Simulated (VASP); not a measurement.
# TePdS in VASP: single point with PBE

Aim: the single point of TePdS with PBE.

Everything below comes from runs of VASP 6.6.1. Logs are shortened: lines on timing, memory, paths and dates and some standing lists are left out, and cuts for length are marked.

## Step 1: The cell of the first run

The cell holds a slab with vacuum, 3 atoms: a = 3.989 Å, b = 3.989 Å, c = 30.655 Å, α = 90.00°, β = 90.00°, γ = 120.00°.

## Step 2: Single point, PBE, non-collinear spin, zero start, spin-orbit coupling

File INCAR:

```
SYSTEM = TePdS
PREC = Accurate
ENCUT = 520
EDIFF = 1E-6
ISMEAR = -1
SIGMA = 0.02
LREAL = .FALSE.
LASPH = .TRUE.
NELM = 150
ALGO = Normal
ISIF = 2
LWAVE = .FALSE.
LCHARG = .FALSE.
LNONCOLLINEAR = .TRUE.
MAGMOM = 0 0 0 0 0 0 0 0 0
LORBIT = 11
LSORBIT = .TRUE.
GGA_COMPAT = .FALSE.
LORBMOM = .TRUE.
LMAXMIX = 4
LDIPOL = .TRUE.
IDIPOL = 3
DIPOL = 0.5 0.5 0.294
GGA = PE
NBANDS = 35
```

File KPOINTS:

```
Automatic mesh
0
G
  12 12 1
  0 0 0
```

File POSCAR:

```
TePdS
1.0
    3.9885839222      0.0000000000      0.0000000000
   -1.9942919611      3.4542150017      0.0000000000
    0.0000000000      0.0000000000     30.6553102384
Pd S Te
1 1 1
Direct
    0.3333333333      0.6666666667      0.2943292220
    0.6666666667      0.3333333333      0.3331504490
    0.6666666667      0.3333333333      0.2532812735
```

Potentials or basis: VASP PAW PBE potentials, release 64 (Pd, S, Te).

The run is started by

```console
$ cat potpaw_PBE.64/Pd/POTCAR potpaw_PBE.64/S/POTCAR potpaw_PBE.64/Te/POTCAR > POTCAR
$ mpirun -np 1 vasp_ncl > vasp.out
```

OUTCAR:

```text
SYSTEM = TePdS
   PREC = Accurate
   ENCUT = 520
   EDIFF = 1E-6
   ISMEAR = -1
   LREAL = .FALSE.
   LASPH = .TRUE.
   NELM = 150
   ISIF = 2
   LNONCOLLINEAR = .TRUE.
   LORBIT = 11
   LSORBIT = .TRUE.
   GGA = PE

 ion  position               nearest neighbor table
   1  0.333  0.667  0.294-   2 2.59   2 2.59   2 2.59   3 2.62   3 2.62   3 2.62
   2  0.667  0.333  0.333-   3 2.45   1 2.59   1 2.59   1 2.59
   3  0.667  0.333  0.253-   2 2.45   1 2.62   1 2.62   1 2.62

  LATTYP: Found a hexagonal cell.
 ALAT       =     3.9885839222
 C/A-ratio  =     7.6857628763

  Lattice vectors:

 A1 = (   3.9885839222,   0.0000000000,   0.0000000000)
 A2 = (  -1.9942919611,   3.4542150017,   0.0000000000)
 A3 = (   0.0000000000,   0.0000000000,  30.6553102384)

Analysis of symmetry for initial positions (statically):
=====================================================================
 Subroutine PRICEL returns:
 Original cell was already a primitive cell.

 Routine SETGRP: Setting up the symmetry group for a
 hexagonal supercell.

 Subroutine GETGRP returns: Found  6 space group operations
 (whereof  6 operations were pure point group operations)
 out of a pool of 24 trial point group operations.

The static configuration has the point symmetry C_3v.

Analysis of symmetry for dynamics (positions and initial velocities):
=====================================================================
 Subroutine PRICEL returns:
 Original cell was already a primitive cell.

 Routine SETGRP: Setting up the symmetry group for a
 hexagonal supercell.

 Subroutine GETGRP returns: Found  6 space group operations
 (whereof  6 operations were pure point group operations)
 out of a pool of 24 trial point group operations.

The dynamic configuration has the point symmetry C_3v.

Analysis of structural, dynamic, and magnetic symmetry:
=====================================================================
 Subroutine PRICEL returns:
 Original cell was already a primitive cell.

 Routine SETGRP: Setting up the symmetry group for a
 hexagonal supercell.

 Subroutine GETGRP returns: Found  6 space group operations
 (whereof  6 operations were pure point group operations)
 out of a pool of 24 trial point group operations.

The overall configuration has the point symmetry C_3v.

 Subroutine INISYM returns: Found  6 space group operations
 (whereof  6 operations are pure point group operations),
 and found     1 'primitive' translations

----------------------------------------------------------------------------------------

                                     Primitive cell

[... 1071 lines left out ...]
    total drift:                                0.000000     -0.000000     -0.000180

  FREE ENERGIE OF THE ION-ELECTRON SYSTEM (eV)
  ---------------------------------------------------
  free  energy   TOTEN  =       -12.6049072636 eV

  energy  without entropy=      -12.6046954225  energy(sigma->0) =      -12.60480134

 vacuum level on the upper side and lower side of the slab         2.563         0.996

 orbital moment (x)

 # of ion     p       d       tot
 ----------------------------------------
  1        -0.000  -0.000  -0.000
  2         0.000   0.000   0.000
  3         0.000   0.000   0.000
 ----------------------------------------
           -0.000  -0.000  -0.000

 orbital moment (y)

 # of ion     p       d       tot
 ----------------------------------------
  1         0.000   0.000   0.000
  2        -0.000   0.000  -0.000
  3         0.000   0.000   0.000
 ----------------------------------------
            0.000   0.000   0.000

 orbital moment (z)

 # of ion     p       d       tot
 ----------------------------------------
  1         0.000   0.000   0.000
  2        -0.000   0.000  -0.000
  3         0.000   0.000   0.000
 ----------------------------------------
           -0.000   0.000   0.000

 Spin-Orbit-Coupling matrix elements

 Ion:    1  E_soc:     -0.0673660
 l=   1
     0.0000000    -0.0023779    -0.0023796
    -0.0023779     0.0000000    -0.0023779
    -0.0023796    -0.0023779     0.0000000
 l=   2
     0.0000000    -0.0021905     0.0000000    -0.0021905    -0.0045525
    -0.0021905     0.0000000    -0.0054135    -0.0024060    -0.0021905
     0.0000000    -0.0054135     0.0000000    -0.0054135     0.0000000
    -0.0021905    -0.0024060    -0.0054135     0.0000000    -0.0021905
    -0.0045525    -0.0021905     0.0000000    -0.0021905     0.0000000
 l=   3
     0.0000000     0.0000000     0.0000000     0.0000000     0.0000000     0.0000000     0.0000000
     0.0000000     0.0000000     0.0000000     0.0000000     0.0000000     0.0000000     0.0000000
     0.0000000     0.0000000     0.0000000     0.0000000     0.0000000     0.0000000     0.0000000
     0.0000000     0.0000000     0.0000000     0.0000000     0.0000000     0.0000000     0.0000000
[... 29 lines left out ...]
 l=   2
     0.0000000    -0.0000386     0.0000000    -0.0000386    -0.0002441
    -0.0000386     0.0000000    -0.0002067    -0.0000484    -0.0000386
     0.0000000    -0.0002067     0.0000000    -0.0002067     0.0000000
    -0.0000386    -0.0000484    -0.0002067     0.0000000    -0.0000386
    -0.0002441    -0.0000386     0.0000000    -0.0000386     0.0000000
 l=   3
     0.0000000     0.0000000     0.0000000     0.0000000     0.0000000     0.0000000     0.0000000
     0.0000000     0.0000000     0.0000000     0.0000000     0.0000000     0.0000000     0.0000000
     0.0000000     0.0000000     0.0000000     0.0000000     0.0000000     0.0000000     0.0000000
     0.0000000     0.0000000     0.0000000     0.0000000     0.0000000     0.0000000     0.0000000
     0.0000000     0.0000000     0.0000000     0.0000000     0.0000000     0.0000000     0.0000000
     0.0000000     0.0000000     0.0000000     0.0000000     0.0000000     0.0000000     0.0000000
     0.0000000     0.0000000     0.0000000     0.0000000     0.0000000     0.0000000     0.0000000

 total charge

# of ion       s       p       d       tot
------------------------------------------
    1        0.418   0.506   8.580   9.505
    2        1.373   2.230   0.000   3.604
    3        1.388   1.855   0.088   3.331
--------------------------------------------------
tot          3.180   4.591   8.668  16.440

 magnetization (x)

# of ion       s       p       d       tot
------------------------------------------
    1        0.000   0.000   0.000   0.000
    2        0.000   0.000   0.000   0.000
    3        0.000   0.000   0.000   0.000
--------------------------------------------------
tot          0.000   0.000   0.000   0.000

 magnetization (y)

# of ion       s       p       d       tot
------------------------------------------
    1        0.000   0.000   0.000   0.000
    2       -0.000   0.000   0.000  -0.000
    3        0.000  -0.000   0.000  -0.000
--------------------------------------------------
tot         -0.000  -0.000   0.000  -0.000

 magnetization (z)

# of ion       s       p       d       tot
------------------------------------------
    1        0.000  -0.000   0.000  -0.000
    2        0.000   0.000   0.000   0.000
    3        0.000   0.000   0.000   0.000
--------------------------------------------------
tot          0.000   0.000   0.000   0.000
```

stdout:

```text
POSCAR found type information on POSCAR PdS Te
 POSCAR found :  3 types and       3 ions
 scaLAPACK will be used
 LDA part: xc-table for (Slater+PW92), standard interpolation
 POSCAR, INCAR and KPOINTS ok, starting setup
 FFT: planning ... GRIDC
 FFT: planning ... GRID_SOFT
 FFT: planning ... GRID
 WAVECAR not read
 entering main loop
```

It took 37 min on 1 thread of Oxide Virtual Turin-like, shared host; peak memory 1.7 GiB.

Results:

```
Free energy                                           : -12.6049 eV
Largest force                                         : 0.386 eV/Å
Net moment                                            : 0.00 μB per cell
Valence electrons inside the program's atomic spheres : Pd 9.51; S 3.60; Te 3.33
```

Forces on the atoms (eV/Å):
```
Pd   0.000  0.000  0.172
S    0.000  0.000  0.215
Te   0.000  0.000 -0.386
```

Moments on the atoms (μB; x, y, z):
```
Pd  0.00 0.00 0.00
S   0.00 0.00 0.00
Te  0.00 0.00 0.00
```
